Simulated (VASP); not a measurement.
# HPt8 in VASP: further runs

Runs on HPt8. Level: PBE+D3(BJ). Tasks: single point.

Program: VASP 6.6.1. These are calculated values, not measurements. Logs are shortened: lines on timing, memory, paths and dates and some standing lists are left out, and cuts for length are marked.

## Step 1: The cell of the first run

The cell holds a slab with vacuum, 18 atoms: a = 5.544 Å, b = 5.544 Å, c = 16.880 Å, α = 90.00°, β = 90.00°, γ = 90.00°.

## Step 2: Single point, PBE+D3(BJ)

Contents of INCAR:

```
  PREC = Accurate
  ENCUT = 520
  EDIFF = 1E-6
  ISMEAR = -1
  SIGMA = 0.15
  LREAL = Auto
  LASPH = T
  NELM = 100
  ALGO = Normal
  ISIF = 2
  LWAVE = F
  LCHARG = F
  GGA = PE
  IVDW = 12
  NBANDS = 96
```

Contents of KPOINTS:

```
regular mesh
0
Gamma
  3 3 1
```

Contents of POSCAR:

```
HPt8
1.0
    5.5437170000      0.0000000000      0.0000000000
    0.0000000000      5.5437170000      0.0000000000
    0.0000000000      0.0000000000     16.8800000000
Pt H
16 2
Direct
    0.2500000000      0.2500000000      0.0592417000
    0.7500000000      0.2500000000      0.0592417000
    0.2500000000      0.7500000000      0.0592417000
    0.7500000000      0.7500000000      0.0592417000
   -0.0000638341      0.0000441360      0.1741497425
    0.4998843520      0.0000464298      0.1741582661
   -0.0000826665      0.5000736722      0.1741105262
    0.4999012172      0.5000755054      0.1741266319
    0.2498224089      0.2501520908      0.2899760395
    0.7498379120      0.2500911828      0.2899649288
    0.2498341376      0.7501528974      0.2899386563
    0.7498407899      0.7501431845      0.2899959003
   -0.0001595594      0.0002248382      0.4048751038
    0.4997766721      0.0002421509      0.4049128456
   -0.0002261143      0.5001757214      0.4048561957
    0.4997898485      0.5001776497      0.4048182084
    0.8411785235      0.3491007979      0.5832167448
    0.7221037281      0.4139249664      0.5814257131
```

Potentials or basis: VASP PAW PBE potentials, release 64 (Pt, H).

The run is started by

```
$ cat potpaw_PBE.64/Pt/POTCAR potpaw_PBE.64/H/POTCAR > POTCAR
$ mpirun -np 1 vasp_std > vasp.out
```

OUTCAR:

```text
PREC = Accurate
   ENCUT = 520
   EDIFF = 1E-6
   ISMEAR = -1
   LREAL = Auto
   LASPH = T
   NELM = 100
   ISIF = 2
   GGA = PE
   IVDW = 12
 IVDW          = 12

 ion  position               nearest neighbor table
   1  0.250  0.250  0.059-   6 2.76   8 2.76   7 2.76   5 2.76   2 2.77   3 2.77   3 2.77   2 2.77

   2  0.750  0.250  0.059-   7 2.76   5 2.76   8 2.76   6 2.76   1 2.77   4 2.77   4 2.77   1 2.77

   3  0.250  0.750  0.059-   8 2.76   7 2.76   6 2.76   5 2.76   1 2.77   4 2.77   1 2.77   4 2.77
[... 23 lines left out ...]
  15  1.000  0.500  0.405-  12 2.76  10 2.76   9 2.76  11 2.76  13 2.77  16 2.77  16 2.77  13 2.77

  16  0.500  0.500  0.405-  12 2.76   9 2.76  11 2.76  10 2.76  14 2.77  15 2.77  15 2.77  14 2.77

  17  0.841  0.349  0.583-  18 0.75
  18  0.722  0.414  0.581-  17 0.75

  LATTYP: Found a simple tetragonal cell.
 ALAT       =     5.5437170000
 C/A-ratio  =     3.0448884746

  Lattice vectors:

 A1 = (   5.5437170000,   0.0000000000,   0.0000000000)
 A2 = (   0.0000000000,   5.5437170000,   0.0000000000)
 A3 = (   0.0000000000,   0.0000000000,  16.8800000000)

Analysis of symmetry for initial positions (statically):
=====================================================================
 Subroutine PRICEL returns:
 Original cell was already a primitive cell.

 Routine SETGRP: Setting up the symmetry group for a
 simple tetragonal supercell.

 Subroutine GETGRP returns: Found  1 space group operations
 (whereof  1 operations were pure point group operations)
 out of a pool of 16 trial point group operations.

The static configuration has the point symmetry C_1 .

Analysis of symmetry for dynamics (positions and initial velocities):
=====================================================================
 Subroutine PRICEL returns:
 Original cell was already a primitive cell.

 Routine SETGRP: Setting up the symmetry group for a
 simple tetragonal supercell.

 Subroutine GETGRP returns: Found  1 space group operations
 (whereof  1 operations were pure point group operations)
 out of a pool of 16 trial point group operations.

The dynamic configuration has the point symmetry C_1 .

 Subroutine INISYM returns: Found  1 space group operations
 (whereof  1 operations are pure point group operations),
 and found     1 'primitive' translations

----------------------------------------------------------------------------------------

                                     Primitive cell

  volume of cell :     518.7696

  direct lattice vectors                    reciprocal lattice vectors
     5.543717000  0.000000000  0.000000000     0.180384388  0.000000000  0.000000000
     0.000000000  5.543717000  0.000000000     0.000000000  0.180384388  0.000000000
     0.000000000  0.000000000 16.880000000     0.000000000  0.000000000  0.059241706

  length of vectors
     5.543717000  5.543717000 16.880000000     0.180384388  0.180384388  0.059241706

  position of ions in fractional coordinates (direct lattice)
     0.250000000  0.250000000  0.059241700
     0.750000000  0.250000000  0.059241700
     0.250000000  0.750000000  0.059241700
     0.750000000  0.750000000  0.059241700
     0.999936166  0.000044136  0.174149742
     0.499884352  0.000046430  0.174158266
[... 10 lines left out ...]
     0.841178523  0.349100798  0.583216745
     0.722103728  0.413924966  0.581425713

  ion indices of the primitive-cell ions
   primitive index   ion index
                 1           1
                 2           2
                 3           3
                 4           4
                 5           5
                 6           6
[... 10 lines left out ...]
                17          17
                18          18

----------------------------------------------------------------------------------------

 KPOINTS: regular mesh

Automatic generation of k-mesh.
 Grid dimensions read from file:
 generate k-points for:    3    3    1

 Generating k-lattice:

  Cartesian coordinates                     Fractional coordinates (reciprocal lattice)
     0.060128129  0.000000000  0.000000000     0.333333333  0.000000000  0.000000000
     0.000000000  0.060128129  0.000000000     0.000000000  0.333333333  0.000000000
     0.000000000  0.000000000  0.059241706     0.000000000  0.000000000  1.000000000

  Length of vectors
     0.060128129  0.060128129  0.059241706

  Shift w.r.t. Gamma in fractional coordinates (k-lattice)
     0.000000000  0.000000000  0.000000000

 Subroutine IBZKPT returns following result:
 ===========================================

 Found      5 irreducible k-points:

 Following reciprocal coordinates:
            Coordinates               Weight
  0.000000  0.000000  0.000000      1.000000
  0.333333  0.000000  0.000000      2.000000
  0.000000  0.333333  0.000000      2.000000
  0.333333  0.333333  0.000000      2.000000
 -0.333333  0.333333  0.000000      2.000000
   k-points           NKPTS =      5   k-points in BZ     NKDIM =      5   number of bands    NBANDS=     96
   number of dos      NEDOS =    301   number of ions     NIONS =     18
   total plane-waves  NPLWV = 222264
   dimension x,y,z NGX =    42 NGY =   42 NGZ =  126
   dimension x,y,z NGXF=    84 NGYF=   84 NGZF=  252
   ions per type =              16   2
   NGX,Y,Z   is equivalent  to a cutoff of  12.60, 12.60, 12.41 a.u.
   NGXF,Y,Z  is equivalent  to a cutoff of  25.19, 25.19, 24.82 a.u.
 SYSTEM =  unknown system
   PREC   = accura    normal or accurate (medium, high low for compatibility)
   ISTART =      0    job   : 0-new  1-cont  2-samecut
   ICHARG =      2    charge: 1-file 2-atom 10-const
   ISPIN  =      1    spin polarized calculation?
   LNONCOLLINEAR =      F non collinear calculations
   LSORBIT =      F    spin-orbit coupling
   LASPH  =      T    aspherical Exc in radial PAW
   ENCUT  =  520.0 eV  38.22 Ry    6.18 a.u.  10.31 10.31 31.39*2*pi/ulx,y,z
   NELM   =    100;   NELMIN=  2; NELMDL= -5     # of ELM steps
   EDIFF  = 0.1E-05   stopping-criterion for ELM
   LREAL  =      T    real-space projection
   EDIFFG = 0.1E-04   stopping-criterion for IOM
   NSW    =      0    number of steps for IOM
   IBRION =     -1    ionic relax: 0-MD 1-quasi-New 2-CG
   NFREE  =      0    steps in history (QN), initial steepest desc. (CG)
   ISIF   =      2    stress and relaxation
   ISYM   =      2    0-nonsym 1-usesym 2-fastsym
   POTIM  = 0.5000    time-step for ionic-motion
   TEBEG  =    0.0;   TEEND  =   0.0 temperature during run
   PSTRESS=    0.0 pullay stress
   NELECT =     162.0000    total number of electrons
   NUPDOWN=      -1.0000    fix difference up-down
   EMIN   =  10.00;   EMAX   =-10.00  energy-range for DOS
   EFERMI =   0.00;   METHOD = LEGACY
   ISMEAR =    -1;   SIGMA  =   0.15  broadening in eV -4-tet -1-fermi 0-gaus
   EFERMI_NEDOS =   21; number of points for ismear=-14 and -15
   IALGO  =     38    algorithm
   IMIX   =      4    mixing-type and parameters
     AMIX     =   0.40;   BMIX     =  1.00
     AMIX_MAG =   1.60;   BMIX_MAG =  1.00
  volume/ion in A,a.u.               =      28.82       194.49
  Fermi-wavevector in a.u.,A,eV,Ry     =   1.110678  2.098878 16.784235  1.233606
  Thomas-Fermi vector in A             =   2.247233
   LORBIT       =      0    0 simple, 1 ext, 2 COOP (PROOUT), +10 PAW based schemes
   GGA     = PE    functional components
   LHFCALC =     F    Hartree Fock is set to
   AEXX    =    0.0000 exact exchange contribution
   IVDW    =    12    specifies the selected vdW correction
   LEPSILON=     F    determine dielectric tensor
   LRPA    =     F    only Hartree local field effects (RPA)
 non-spin polarized calculation
  energy-cutoff  :      520.00
  volume of cell :      518.77
 maximum number of plane-waves:     13979
 NGX is ok and might be reduce to    42

 number of electron     162.0000021 magnetization

 Free energy of the ion-electron system (eV)
  ---------------------------------------------------
  ext. energy  EPLUGINS =         0.00000000
  ---------------------------------------------------
  free energy    TOTEN  =       -98.70570684 eV

  energy without entropy =      -96.95984415  energy(sigma->0) =      -97.83277550

 E-fermi :   2.2702     XC(G=0):  -7.6209

 val. band max:        2.2544115827   @ k =   0.0000   0.3333   0.0000
 cond. band min:       2.2807132699   @ k =   0.0000   0.3333   0.0000
 fundamental gap:      0.0263016872
 Fermi energy:         2.2701658744

 k-point     1 :       0.0000    0.0000    0.0000
  band No.  band energies     occupation
      1      -7.2477      2.00000
      2      -5.4351      2.00000
      3      -4.6080      2.00000
      4      -4.6078      2.00000
      5      -4.6072      2.00000
      6      -4.6071      2.00000
[... 85 lines left out ...]
     92       4.1409      0.00001
     93       4.1425      0.00001

 k-point     2 :       0.3333    0.0000    0.0000
  band No.  band energies     occupation
      1      -6.5760      2.00000
      2      -5.1548      2.00000
      3      -4.9394      2.00000
      4      -4.5404      2.00000
      5      -4.0793      2.00000
      6      -4.0786      2.00000
[... 85 lines left out ...]
     92       5.1245      0.00000
     93       5.2705      0.00000

 k-point     3 :       0.0000    0.3333    0.0000
  band No.  band energies     occupation
      1      -6.5760      2.00000
      2      -5.1549      2.00000
      3      -4.9395      2.00000
      4      -4.5406      2.00000
      5      -4.0792      2.00000
      6      -4.0787      2.00000
[... 85 lines left out ...]
     92       5.1246      0.00000
     93       5.2708      0.00000

 k-point     4 :       0.3333    0.3333    0.0000
  band No.  band energies     occupation
      1      -5.9138      2.00000
      2      -4.5680      2.00000
      3      -4.5679      2.00000
      4      -4.3292      2.00000
      5      -3.9712      2.00000
      6      -3.9173      2.00000
[... 85 lines left out ...]
     92       4.2643      0.00000
     93       5.1266      0.00000

 k-point     5 :      -0.3333    0.3333    0.0000
  band No.  band energies     occupation
      1      -5.9138      2.00000
      2      -4.5683      2.00000
      3      -4.5676      2.00000
      4      -4.3291      2.00000
      5      -3.9712      2.00000
      6      -3.9174      2.00000
[... 85 lines left out ...]
     92       4.2622      0.00000
     93       5.1162      0.00000
 [bands above 93 left out]

------------------------ aborting loop because EDIFF is reached ----------------------------------------

 Edisp (eV)   -8.94390

 E8    (eV) :    -4.2332

  FORCE on cell =-STRESS in cart. coord.  units (eV):
  Direction    XX          YY          ZZ          XY          YZ          ZX
  --------------------------------------------------------------------------------------
  -------------------------------------------------------------------------------------
  Total     -11.27105   -11.27816    -0.90614    -0.01331    -0.00307     0.03775
  in kB     -34.80973   -34.83167    -2.79853    -0.04110    -0.00947     0.11659
  external pressure =      -24.15 kB  Pullay stress =        0.00 kB

 VOLUME and BASIS-vectors are now :
 -----------------------------------------------------------------------------
  energy-cutoff  :      520.00
  volume of cell :      518.77
      direct lattice vectors                 reciprocal lattice vectors
     5.543717000  0.000000000  0.000000000     0.180384388  0.000000000  0.000000000
     0.000000000  5.543717000  0.000000000     0.000000000  0.180384388  0.000000000
     0.000000000  0.000000000 16.880000000     0.000000000  0.000000000  0.059241706

 POSITION                                       TOTAL-FORCE (eV/Angst)
 -----------------------------------------------------------------------------------
      1.38593      1.38593      1.00000        -0.000040     -0.002059      0.012668
      4.15779      1.38593      1.00000        -0.002356     -0.003948      0.017162
      1.38593      4.15779      1.00000        -0.000048      0.004274      0.012501
      4.15779      4.15779      1.00000        -0.002231      0.005338      0.014016
      5.54336      0.00024      2.93965         0.002372     -0.000978      0.000887
      2.77122      0.00026      2.93979        -0.004904     -0.001239      0.002758
[... 10 lines left out ...]
      4.66326      1.93532      9.84470         0.013636     -0.007267      0.010004
      4.00314      2.29468      9.81447        -0.009122      0.010235      0.004381
 -----------------------------------------------------------------------------------
    total drift:                               -0.001383      0.000740     -0.015881

  FREE ENERGIE OF THE ION-ELECTRON SYSTEM (eV)
  ---------------------------------------------------
  free  energy   TOTEN  =      -107.6496033277 eV

  energy  without entropy=     -105.9037406359  energy(sigma->0) =     -106.77667198
```

Run time: 5.4 min. Hardware: 1 thread of Intel Xeon 6975P-C (Granite Rapids), shared host; peak memory 0.58 GiB.

Results:

| Property | Result |
| --- | --- |
| Free energy | -107.6496 eV |
| Largest force | 0.021 eV/Å |
| Band gap on the k mesh | zero (bands 81 and 82 overlap by 0.66 eV) |
| Dispersion energy per atom | -0.497 eV |

Forces in eV/Å, atoms in the order of the input:
```
Pt   0.000 -0.002  0.013
Pt  -0.002 -0.004  0.017
Pt   0.000  0.004  0.013
Pt  -0.002  0.005  0.014
Pt   0.002 -0.001  0.001
Pt  -0.005 -0.001  0.003
Pt  -0.001  0.002  0.003
Pt  -0.001  0.002  0.002
Pt   0.003 -0.001 -0.003
Pt   0.002 -0.002 -0.007
Pt   0.001 -0.006 -0.001
Pt   0.002  0.002 -0.006
Pt   0.000 -0.006 -0.016
Pt  -0.001 -0.005 -0.019
Pt   0.012  0.005 -0.013
Pt  -0.014  0.005 -0.015
H    0.014 -0.007  0.010
H   -0.009  0.010  0.004
```

Caveat: the k points lie up to 0.38 Å⁻¹ apart, too coarse for converged energies and pressures of a metal; there is no dipole correction, which matters where the two faces differ; spin-orbit coupling is left out, which moves the levels of the heavy elements.

(Part 1 of 2 ends here.)

The gap in the log of VASP goes by the Fermi energy; the results here count the filled bands.